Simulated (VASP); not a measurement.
# AlCo3 (Im-3m) in VASP: single point with PBE

Aim: the single point of AlCo3 with PBE.

All numbers are computed with VASP 6.6.1; they aren't measurements. Logs are shortened: lines on timing, memory, paths and dates and some standing lists are left out, and cuts for length are marked.

**1. The cell of the first run**

Symmetry: Im-3m, No. 229, cubic system. The conventional cell has a = 4.744 Å, b = 4.744 Å, c = 4.744 Å, α = 90.00°, β = 90.00°, γ = 90.00°. Al (site symmetry m-3m) has 6 Co at 2.37 Å within 3.1 Å. Co (site symmetry 4/mmm) has 2 Al at 2.37 Å and 4 Co at 2.37 Å within 3.1 Å.

**2. Single point, PBE, collinear spin, ferromagnetic start**

Input file INCAR:

```
ALGO = Normal
EDIFF = 1E-7
ENCUT = 520
GGA = PE
ISIF = 2
ISMEAR = 0
ISPIN = 2
LASPH = True
LCHARG = False
LMAXMIX = 4
LORBIT = 11
LREAL = False
LWAVE = False
MAGMOM = 0 3 3 3
NBANDS = 27
NELM = 150
PREC = Accurate
SIGMA = 0.1
```

Input file KPOINTS:

```
k-points
0
Gamma
  6 6 6
```

Input file POSCAR:

```
AlCo3
1.0
   -2.3719559200      2.3719559200      2.3719559200
    2.3719559200     -2.3719559200      2.3719559200
    2.3719559200      2.3719559200     -2.3719559200
Al Co
1 3
Direct
    0.0000000000      0.0000000000      0.0000000000
    0.0000000000      0.5000000000      0.5000000000
    0.5000000000      0.0000000000      0.5000000000
    0.5000000000      0.5000000000      0.0000000000
```

Potentials or basis: VASP PAW PBE potentials, release 64 (Al, Co).

Started as:

```
$ cat potpaw_PBE.64/Al/POTCAR potpaw_PBE.64/Co/POTCAR > POTCAR
$ mpirun -np 1 vasp_std > vasp.out
```

OUTCAR:

```text
EDIFF = 1E-7
   ENCUT = 520
   GGA = PE
   ISIF = 2
   ISMEAR = 0
   ISPIN = 2
   LASPH = True
   LORBIT = 11
   LREAL = False
   NELM = 150
   PREC = Accurate

 ion  position               nearest neighbor table
   1  0.000  0.000  0.000-   2 2.37   3 2.37   4 2.37   2 2.37   3 2.37   4 2.37
   2  0.000  0.500  0.500-   1 2.37   3 2.37   4 2.37   1 2.37   4 2.37   3 2.37
   3  0.500  0.000  0.500-   1 2.37   2 2.37   4 2.37   4 2.37   1 2.37   2 2.37
   4  0.500  0.500  0.000-   1 2.37   2 2.37   3 2.37   3 2.37   2 2.37   1 2.37

  LATTYP: Found a body centered cubic cell.
 ALAT       =     4.7439118400

  Lattice vectors:

 A1 = (  -2.3719559200,   2.3719559200,   2.3719559200)
 A2 = (   2.3719559200,  -2.3719559200,   2.3719559200)
 A3 = (   2.3719559200,   2.3719559200,  -2.3719559200)

Analysis of symmetry for initial positions (statically):
=====================================================================
 Subroutine PRICEL returns:
 Original cell was already a primitive cell.

 Routine SETGRP: Setting up the symmetry group for a
 body centered cubic supercell.

 Subroutine GETGRP returns: Found 48 space group operations
 (whereof 48 operations were pure point group operations)
 out of a pool of 48 trial point group operations.

The static configuration has the point symmetry O_h .

Analysis of symmetry for dynamics (positions and initial velocities):
=====================================================================
 Subroutine PRICEL returns:
 Original cell was already a primitive cell.

 Routine SETGRP: Setting up the symmetry group for a
 body centered cubic supercell.

 Subroutine GETGRP returns: Found 48 space group operations
 (whereof 48 operations were pure point group operations)
 out of a pool of 48 trial point group operations.

The dynamic configuration has the point symmetry O_h .

Analysis of structural, dynamic, and magnetic symmetry:
=====================================================================
 Subroutine PRICEL returns:
 Original cell was already a primitive cell.

 Routine SETGRP: Setting up the symmetry group for a
 body centered cubic supercell.

 Subroutine GETGRP returns: Found 48 space group operations
 (whereof 48 operations were pure point group operations)
 out of a pool of 48 trial point group operations.

The overall configuration has the point symmetry O_h .

 Subroutine INISYM returns: Found 48 space group operations
 (whereof 48 operations are pure point group operations),
 and found     1 'primitive' translations

----------------------------------------------------------------------------------------

                                     Primitive cell

  volume of cell :      53.3802

  direct lattice vectors                    reciprocal lattice vectors
    -2.371955920  2.371955920  2.371955920     0.000000000  0.210796497  0.210796497
     2.371955920 -2.371955920  2.371955920     0.210796497  0.000000000  0.210796497
     2.371955920  2.371955920 -2.371955920     0.210796497  0.210796497  0.000000000

  length of vectors
     4.108348167  4.108348167  4.108348167     0.298111266  0.298111266  0.298111266

  position of ions in fractional coordinates (direct lattice)
     0.000000000  0.000000000  0.000000000
     0.000000000  0.500000000  0.500000000
     0.500000000  0.000000000  0.500000000
     0.500000000  0.500000000  0.000000000

  ion indices of the primitive-cell ions
   primitive index   ion index
                 1           1
                 2           2
                 3           3
                 4           4

----------------------------------------------------------------------------------------

 KPOINTS: k-points

Automatic generation of k-mesh.
 Grid dimensions read from file:
 generate k-points for:    6    6    6

 Generating k-lattice:

  Cartesian coordinates                     Fractional coordinates (reciprocal lattice)
     0.000000000  0.035132750  0.035132750     0.166666667  0.000000000  0.000000000
     0.035132750  0.000000000  0.035132750     0.000000000  0.166666667  0.000000000
     0.035132750  0.035132750  0.000000000     0.000000000  0.000000000  0.166666667

  Length of vectors
     0.049685211  0.049685211  0.049685211

  Shift w.r.t. Gamma in fractional coordinates (k-lattice)
     0.000000000  0.000000000  0.000000000

 Subroutine IBZKPT returns following result:
 ===========================================

 Found     16 irreducible k-points:

 Following reciprocal coordinates:
            Coordinates               Weight
  0.000000  0.000000  0.000000      1.000000
  0.166667  0.000000  0.000000     12.000000
  0.333333  0.000000  0.000000     12.000000
  0.500000  0.000000  0.000000      6.000000
  0.166667  0.166667  0.000000     24.000000
  0.333333  0.166667  0.000000     48.000000
[... 8 lines left out ...]
  0.500000  0.500000  0.333333     12.000000
  0.500000  0.500000  0.500000      1.000000
   k-points           NKPTS =     16   k-points in BZ     NKDIM =     16   number of bands    NBANDS=     27
   number of dos      NEDOS =    301   number of ions     NIONS =      4
   total plane-waves  NPLWV =  32768
   dimension x,y,z NGX =    32 NGY =   32 NGZ =   32
   dimension x,y,z NGXF=    64 NGYF=   64 NGZF=   64
   ions per type =               1   3
   NGX,Y,Z   is equivalent  to a cutoff of  12.95, 12.95, 12.95 a.u.
   NGXF,Y,Z  is equivalent  to a cutoff of  25.90, 25.90, 25.90 a.u.
 SYSTEM =  unknown system
   PREC   = accura    normal or accurate (medium, high low for compatibility)
   ISTART =      0    job   : 0-new  1-cont  2-samecut
   ICHARG =      2    charge: 1-file 2-atom 10-const
   ISPIN  =      2    spin polarized calculation?
   LNONCOLLINEAR =      F non collinear calculations
   LSORBIT =      F    spin-orbit coupling
   LASPH  =      T    aspherical Exc in radial PAW
   ENCUT  =  520.0 eV  38.22 Ry    6.18 a.u.   7.64  7.64  7.64*2*pi/ulx,y,z
   NELM   =    150;   NELMIN=  2; NELMDL= -5     # of ELM steps
   EDIFF  = 0.1E-06   stopping-criterion for ELM
   LREAL  =      F    real-space projection
   EDIFFG = 0.1E-05   stopping-criterion for IOM
   NSW    =      0    number of steps for IOM
   IBRION =     -1    ionic relax: 0-MD 1-quasi-New 2-CG
   NFREE  =      0    steps in history (QN), initial steepest desc. (CG)
   ISIF   =      2    stress and relaxation
   ISYM   =      2    0-nonsym 1-usesym 2-fastsym
   POTIM  = 0.5000    time-step for ionic-motion
   TEBEG  =    0.0;   TEEND  =   0.0 temperature during run
   PSTRESS=    0.0 pullay stress
   NELECT =      30.0000    total number of electrons
   NUPDOWN=      -1.0000    fix difference up-down
   EMIN   =  10.00;   EMAX   =-10.00  energy-range for DOS
   EFERMI =   0.00;   METHOD = LEGACY
   ISMEAR =     0;   SIGMA  =   0.10  broadening in eV -4-tet -1-fermi 0-gaus
   EFERMI_NEDOS =   21; number of points for ismear=-14 and -15
   IALGO  =     38    algorithm
   IMIX   =      4    mixing-type and parameters
     AMIX     =   0.40;   BMIX     =  1.00
     AMIX_MAG =   1.60;   BMIX_MAG =  1.00
  volume/ion in A,a.u.               =      13.35        90.06
  Fermi-wavevector in a.u.,A,eV,Ry     =   1.351000  2.553020 24.833362  1.825201
  Thomas-Fermi vector in A             =   2.478458
   LORBIT       =     11    0 simple, 1 ext, 2 COOP (PROOUT), +10 PAW based schemes
   GGA     = PE    functional components
   LHFCALC =     F    Hartree Fock is set to
   AEXX    =    0.0000 exact exchange contribution
   IVDW    =     0    specifies the selected vdW correction
   LEPSILON=     F    determine dielectric tensor
   LRPA    =     F    only Hartree local field effects (RPA)
 spin polarized calculation
 Gauss-broadening in eV      SIGMA  =   0.10
  energy-cutoff  :      520.00
  volume of cell :       53.38
 maximum number of plane-waves:      1464
 NGX is ok and might be reduce to    32
   NGX = 15   NGY = 15   NGZ = 15

 number of electron      29.9999992 magnetization       4.2934720

 Free energy of the ion-electron system (eV)
  ---------------------------------------------------
  ext. energy  EPLUGINS =         0.00000000
  ---------------------------------------------------
  free energy    TOTEN  =       -22.77336063 eV

  energy without entropy =      -22.75597328  energy(sigma->0) =      -22.76466696

 E-fermi :   8.2972     XC(G=0): -11.8279

 val. band max:        8.2821681235   @ k =   0.3333   0.0000   0.0000
 cond. band min:       8.3320817098   @ k =  -0.1667   0.1667   0.1667
 fundamental gap:      0.0499135863
 Fermi energy:         8.2972309320

 spin component 1

 k-point     1 :       0.0000    0.0000    0.0000
  band No.  band energies     occupation
      1      -0.8303      1.00000
      2       4.0628      1.00000
      3       4.0628      1.00000
      4       4.0628      1.00000
      5       4.7273      1.00000
      6       4.7273      1.00000
[... 19 lines left out ...]
     26      16.6728      0.00000
     27      17.1494      0.00000
[... 426 lines left out ...]
      4       4.8615      1.00000
      5       4.8861      1.00000
      6       4.8861      1.00000
[... 19 lines left out ...]
     26      21.0081      0.00000
     27      21.0081      0.00000
 Fermi energy:         8.2972309320

 spin component 2

 k-point     1 :       0.0000    0.0000    0.0000
  band No.  band energies     occupation
      1      -0.8008      1.00000
      2       5.2879      1.00000
      3       5.2879      1.00000
      4       5.2879      1.00000
      5       5.6594      1.00000
      6       5.6594      1.00000
[... 19 lines left out ...]
     26      17.1802      0.00000
     27      17.6719      0.00000
[... 427 lines left out ...]
      5       5.7714      1.00000
      6       5.7714      1.00000
[... 19 lines left out ...]
     26      21.2581      0.00000
     27      21.2581      0.00000

------------------------ aborting loop because EDIFF is reached ----------------------------------------

  FORCE on cell =-STRESS in cart. coord.  units (eV):
  Direction    XX          YY          ZZ          XY          YZ          ZX
  --------------------------------------------------------------------------------------
  -------------------------------------------------------------------------------------
  Total       -0.2713414     -0.2713414     -0.2713414      0.0000000      0.0000000     -0.0000000
  in kB       -8.1441689     -8.1441689     -8.1441689      0.0000000      0.0000000     -0.0000000
  external PRESSURE =      -8.1441689 kB  Pullay stress =       0.0000000 kB

 VOLUME and BASIS-vectors are now :
 -----------------------------------------------------------------------------
  energy-cutoff  :      520.00
  volume of cell :       53.38
      direct lattice vectors                 reciprocal lattice vectors
    -2.371955920  2.371955920  2.371955920     0.000000000  0.210796497  0.210796497
     2.371955920 -2.371955920  2.371955920     0.210796497  0.000000000  0.210796497
     2.371955920  2.371955920 -2.371955920     0.210796497  0.210796497  0.000000000

 POSITION                                       TOTAL-FORCE (eV/Angst)
 -----------------------------------------------------------------------------------
      0.00000      0.00000      0.00000         0.000000      0.000000      0.000000
      2.37196      0.00000      0.00000         0.000000     -0.000000     -0.000000
      0.00000      2.37196      0.00000        -0.000000     -0.000000      0.000000
      0.00000      0.00000      2.37196         0.000000      0.000000      0.000000
 -----------------------------------------------------------------------------------
    total drift:                               -0.000000     -0.000000      0.000000

  FREE ENERGIE OF THE ION-ELECTRON SYSTEM (eV)
  ---------------------------------------------------
  free  energy   TOTEN  =       -22.7733606334 eV

  energy  without entropy=      -22.7559732806  energy(sigma->0) =      -22.76466696

 total charge

# of ion       s       p       d       tot
------------------------------------------
    1        0.444   0.378   0.000   0.822
    2        0.484   0.384   7.347   8.215
    3        0.484   0.384   7.347   8.215
    4        0.484   0.384   7.347   8.215
--------------------------------------------------
tot          1.896   1.531  22.040  25.467

 magnetization (x)

# of ion       s       p       d       tot
------------------------------------------
    1        0.000  -0.020   0.000  -0.019
    2        0.004  -0.000   1.461   1.464
    3        0.004  -0.000   1.461   1.464
    4        0.004  -0.000   1.461   1.464
--------------------------------------------------
tot          0.012  -0.021   4.382   4.373
```

Wall time 36 s (1 thread of Intel Xeon 6975P-C, shared host); peak memory 0.21 GiB.

What came out:

```yaml
Free_energy: -22.7734 eV
Pressure: -0.8 GPa
Net_moment: 4.29 μB per cell
Site_moments: Al -0.02; Co +1.46 μB
Valence_electrons_inside_the_program's_atomic_spheres: Al 0.82; Co 8.21
```
